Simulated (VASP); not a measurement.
# SrO (Fm-3m) in VASP: a series of runs, part 2 of 2

VASP 6.6.1. The steps go on from the part before.

## Step 6: Single point, PBE

File INCAR:

```
SYSTEM = SrO
PREC = Accurate
ENCUT = 600
EDIFF = 1E-6
ISMEAR = 0
SIGMA = 0.01
LREAL = .FALSE.
LASPH = .TRUE.
NELM = 120
ALGO = Normal
ISIF = 2
LWAVE = .FALSE.
LCHARG = .FALSE.
GGA = PE
NBANDS = 15
GGA_COMPAT = .FALSE.
```

File KPOINTS:

```
regular mesh
0
G
  3 3 3
  0 0 0
```

File POSCAR:

```
SrO
1.0
    0.0000000000      2.4464590100      2.4464590100
    2.4464590100      0.0000000000      2.4464590100
    2.4464590100      2.4464590100      0.0000000000
Sr O
1 1
Direct
    0.0000000000      0.0000000000      0.0000000000
    0.5000000000      0.5000000000      0.5000000000
```

Potentials or basis: VASP PAW PBE potentials, release 64 (Sr_sv, O).

Launch:

```console
> cat potpaw_PBE.64/Sr_sv/POTCAR potpaw_PBE.64/O/POTCAR > POTCAR
> mpirun -np 1 vasp_std > vasp.out
```

OUTCAR:

```text
SYSTEM = SrO
   PREC = Accurate
   ENCUT = 600
   EDIFF = 1E-6
   ISMEAR = 0
   LREAL = .FALSE.
   LASPH = .TRUE.
   NELM = 120
   ISIF = 2
   GGA = PE

 ion  position               nearest neighbor table
   1  0.000  0.000  0.000-   2 2.45   2 2.45   2 2.45   2 2.45   2 2.45   2 2.45
   2  0.500  0.500  0.500-   1 2.45   1 2.45   1 2.45   1 2.45   1 2.45   1 2.45

  LATTYP: Found a face centered cubic cell.
 ALAT       =     4.8929180200

  Lattice vectors:

 A1 = (   0.0000000000,   2.4464590100,   2.4464590100)
 A2 = (   2.4464590100,   0.0000000000,   2.4464590100)
 A3 = (   2.4464590100,   2.4464590100,   0.0000000000)

Analysis of symmetry for initial positions (statically):
=====================================================================
 Subroutine PRICEL returns:
 Original cell was already a primitive cell.

 Routine SETGRP: Setting up the symmetry group for a
 face centered cubic supercell.

 Subroutine GETGRP returns: Found 48 space group operations
 (whereof 48 operations were pure point group operations)
 out of a pool of 48 trial point group operations.

The static configuration has the point symmetry O_h .

Analysis of symmetry for dynamics (positions and initial velocities):
=====================================================================
 Subroutine PRICEL returns:
 Original cell was already a primitive cell.

 Routine SETGRP: Setting up the symmetry group for a
 face centered cubic supercell.

 Subroutine GETGRP returns: Found 48 space group operations
 (whereof 48 operations were pure point group operations)
 out of a pool of 48 trial point group operations.

The dynamic configuration has the point symmetry O_h .

 Subroutine INISYM returns: Found 48 space group operations
 (whereof 48 operations are pure point group operations),
 and found     1 'primitive' translations

----------------------------------------------------------------------------------------

                                     Primitive cell

  volume of cell :      29.2849

  direct lattice vectors                    reciprocal lattice vectors
     0.000000000  2.446459010  2.446459010    -0.204377019  0.204377019  0.204377019
     2.446459010  0.000000000  2.446459010     0.204377019 -0.204377019  0.204377019
     2.446459010  2.446459010  0.000000000     0.204377019  0.204377019 -0.204377019

  length of vectors
     3.459815512  3.459815512  3.459815512     0.353991381  0.353991381  0.353991381

  position of ions in fractional coordinates (direct lattice)
     0.000000000  0.000000000  0.000000000
     0.500000000  0.500000000  0.500000000

  ion indices of the primitive-cell ions
   primitive index   ion index
                 1           1
                 2           2

----------------------------------------------------------------------------------------

 KPOINTS: regular mesh

Automatic generation of k-mesh.
 Grid dimensions read from file:
 generate k-points for:    3    3    3

 Generating k-lattice:

  Cartesian coordinates                     Fractional coordinates (reciprocal lattice)
    -0.068125673  0.068125673  0.068125673     0.333333333  0.000000000  0.000000000
     0.068125673 -0.068125673  0.068125673     0.000000000  0.333333333  0.000000000
     0.068125673  0.068125673 -0.068125673     0.000000000  0.000000000  0.333333333

  Length of vectors
     0.117997127  0.117997127  0.117997127

  Shift w.r.t. Gamma in fractional coordinates (k-lattice)
     0.000000000  0.000000000  0.000000000

 Subroutine IBZKPT returns following result:
 ===========================================

 Found      4 irreducible k-points:

 Following reciprocal coordinates:
            Coordinates               Weight
  0.000000  0.000000  0.000000      1.000000
  0.333333  0.000000  0.000000      8.000000
  0.333333  0.333333  0.000000      6.000000
 -0.333333  0.333333  0.000000     12.000000
   k-points           NKPTS =      4   k-points in BZ     NKDIM =      4   number of bands    NBANDS=     15
   number of dos      NEDOS =    301   number of ions     NIONS =      2
   total plane-waves  NPLWV =  21952
   dimension x,y,z NGX =    28 NGY =   28 NGZ =   28
   dimension x,y,z NGXF=    56 NGYF=   56 NGZF=   56
   ions per type =               1   1
   NGX,Y,Z   is equivalent  to a cutoff of  13.45, 13.45, 13.45 a.u.
   NGXF,Y,Z  is equivalent  to a cutoff of  26.91, 26.91, 26.91 a.u.
 SYSTEM =  SrO
   PREC   = accura    normal or accurate (medium, high low for compatibility)
   ISTART =      0    job   : 0-new  1-cont  2-samecut
   ICHARG =      2    charge: 1-file 2-atom 10-const
   ISPIN  =      1    spin polarized calculation?
   LNONCOLLINEAR =      F non collinear calculations
   LSORBIT =      F    spin-orbit coupling
   LASPH  =      T    aspherical Exc in radial PAW
   ENCUT  =  600.0 eV  44.10 Ry    6.64 a.u.   6.91  6.91  6.91*2*pi/ulx,y,z
   NELM   =    120;   NELMIN=  2; NELMDL= -5     # of ELM steps
   EDIFF  = 0.1E-05   stopping-criterion for ELM
   LREAL  =      F    real-space projection
   EDIFFG = 0.1E-04   stopping-criterion for IOM
   NSW    =      0    number of steps for IOM
   IBRION =     -1    ionic relax: 0-MD 1-quasi-New 2-CG
   NFREE  =      0    steps in history (QN), initial steepest desc. (CG)
   ISIF   =      2    stress and relaxation
   ISYM   =      2    0-nonsym 1-usesym 2-fastsym
   POTIM  = 0.5000    time-step for ionic-motion
   TEBEG  =    0.0;   TEEND  =   0.0 temperature during run
   PSTRESS=    0.0 pullay stress
   NELECT =      16.0000    total number of electrons
   NUPDOWN=      -1.0000    fix difference up-down
   EMIN   =  10.00;   EMAX   =-10.00  energy-range for DOS
   EFERMI =   0.00;   METHOD = LEGACY
   ISMEAR =     0;   SIGMA  =   0.01  broadening in eV -4-tet -1-fermi 0-gaus
   EFERMI_NEDOS =   21; number of points for ismear=-14 and -15
   IALGO  =     38    algorithm
   IMIX   =      4    mixing-type and parameters
     AMIX     =   0.40;   BMIX     =  1.00
     AMIX_MAG =   1.60;   BMIX_MAG =  1.00
  volume/ion in A,a.u.               =      14.64        98.81
  Fermi-wavevector in a.u.,A,eV,Ry     =   1.338341  2.529098 24.370177  1.791157
  Thomas-Fermi vector in A             =   2.466819
   LORBIT       =      0    0 simple, 1 ext, 2 COOP (PROOUT), +10 PAW based schemes
   GGA     = PE    functional components
   LHFCALC =     F    Hartree Fock is set to
   AEXX    =    0.0000 exact exchange contribution
   IVDW    =     0    specifies the selected vdW correction
   LEPSILON=     F    determine dielectric tensor
   LRPA    =     F    only Hartree local field effects (RPA)
 non-spin polarized calculation
 Gauss-broadening in eV      SIGMA  =   0.01
  energy-cutoff  :      600.00
  volume of cell :       29.28
 maximum number of plane-waves:      1002
   NGX = 13   NGY = 13   NGZ = 13

 number of electron      16.0000003 magnetization

 Free energy of the ion-electron system (eV)
  ---------------------------------------------------
  ext. energy  EPLUGINS =         0.00000000
  ---------------------------------------------------
  free energy    TOTEN  =       -11.64559129 eV

  energy without entropy =      -11.64559129  energy(sigma->0) =      -11.64559129

 E-fermi :   2.6000     XC(G=0): -10.7458

 val. band max:        2.4814774911   @ k =   0.0000   0.0000   0.0000
 cond. band min:       6.1393457128   @ k =   0.3333   0.3333   0.0000
 fundamental gap:      3.6578682217
 Fermi energy:         2.6000084472

 k-point     1 :       0.0000    0.0000    0.0000
  band No.  band energies     occupation
      1     -29.5091      2.00000
      2     -12.7912      2.00000
      3     -10.9363      2.00000
      4     -10.9363      2.00000
      5     -10.9363      2.00000
      6       2.4815      2.00000
      7       2.4815      2.00000
      8       2.4815      2.00000
      9       7.6049      0.00000
     10       8.9412      0.00000
     11       8.9412      0.00000
     12       8.9412      0.00000
     13      11.4682      0.00000
     14      11.4682      0.00000
[... 41 lines left out ...]
      2     -14.0233      2.00000
      3     -12.0294      2.00000
      4     -11.2485      2.00000
      5     -10.3248      2.00000
      6       1.0161      2.00000
      7       1.5034      2.00000
      8       2.1873      2.00000
      9       8.5116      0.00000
     10      10.3131      0.00000
     11      12.6575      0.00000
     12      12.8639      0.00000
     13      15.1554      0.00000
     14      17.1184      0.00000
     15      19.5062      0.00000

------------------------ aborting loop because EDIFF is reached ----------------------------------------

  FORCE on cell =-STRESS in cart. coord.  units (eV):
  Direction    XX          YY          ZZ          XY          YZ          ZX
  --------------------------------------------------------------------------------------
  -------------------------------------------------------------------------------------
  Total        4.4047151      4.4047151      4.4047151      0.0000000     -0.0000000      0.0000000
  in kB      240.9819852    240.9819852    240.9819852      0.0000000     -0.0000000      0.0000000
  external PRESSURE =     240.9819852 kB  Pullay stress =       0.0000000 kB

 VOLUME and BASIS-vectors are now :
 -----------------------------------------------------------------------------
  energy-cutoff  :      600.00
  volume of cell :       29.28
      direct lattice vectors                 reciprocal lattice vectors
     0.000000000  2.446459010  2.446459010    -0.204377019  0.204377019  0.204377019
     2.446459010  0.000000000  2.446459010     0.204377019 -0.204377019  0.204377019
     2.446459010  2.446459010  0.000000000     0.204377019  0.204377019 -0.204377019

 POSITION                                       TOTAL-FORCE (eV/Angst)
 -----------------------------------------------------------------------------------
      0.00000      0.00000      0.00000        -0.000000      0.000000     -0.000000
      2.44646      2.44646      2.44646         0.000000     -0.000000      0.000000
 -----------------------------------------------------------------------------------
    total drift:                                0.000000      0.000000      0.000000

  FREE ENERGIE OF THE ION-ELECTRON SYSTEM (eV)
  ---------------------------------------------------
  free  energy   TOTEN  =       -11.6455912933 eV

  energy  without entropy=      -11.6455912933  energy(sigma->0) =      -11.64559129
```

It took 3.8 s on 1 thread of Intel Xeon 6975P-C (Granite Rapids), shared host; peak memory 0.15 GiB.

Results:

| Item | Value |
| --- | --- |
| Free energy | -11.6456 eV |
| Pressure | 24.1 GPa |
| Band gap on the k mesh | 3.66 eV (least direct gap 3.72 eV) |

Caveat: the k points lie up to 0.74 Å⁻¹ apart; an odd mesh through Γ misses points on the zone boundary, where band edges can lie.

## Step 7: Summary

```tsv
cell	k mesh	gap on the mesh (eV)	pressure (GPa)
a = 3.460 Å, angles 60.0°, 2 atoms	2 × 2 × 2	2.85	24.5
a = 3.324 Å, angles 60.0°, 2 atoms	2 × 2 × 2	2.37	52.7
a = 3.324 Å, angles 60.0°, 2 atoms	3 × 3 × 3	3.44	52.1
a = 3.460 Å, angles 60.0°, 2 atoms	3 × 3 × 3	3.66	24.1
```

Alike in all rows: task single point; level PBE; potentials or basis VASP PAW PBE potentials, release 64 (Sr_sv, O); no spin polarisation; cutoff (eV) 600; smearing gaussian 0.01 eV.

Caveats: all runs use coarse meshes; an odd mesh through Γ misses points on the zone boundary, where band edges can lie (at least some runs).

Total energies depend on the potentials used, so only differences within one code and one set of settings carry meaning.
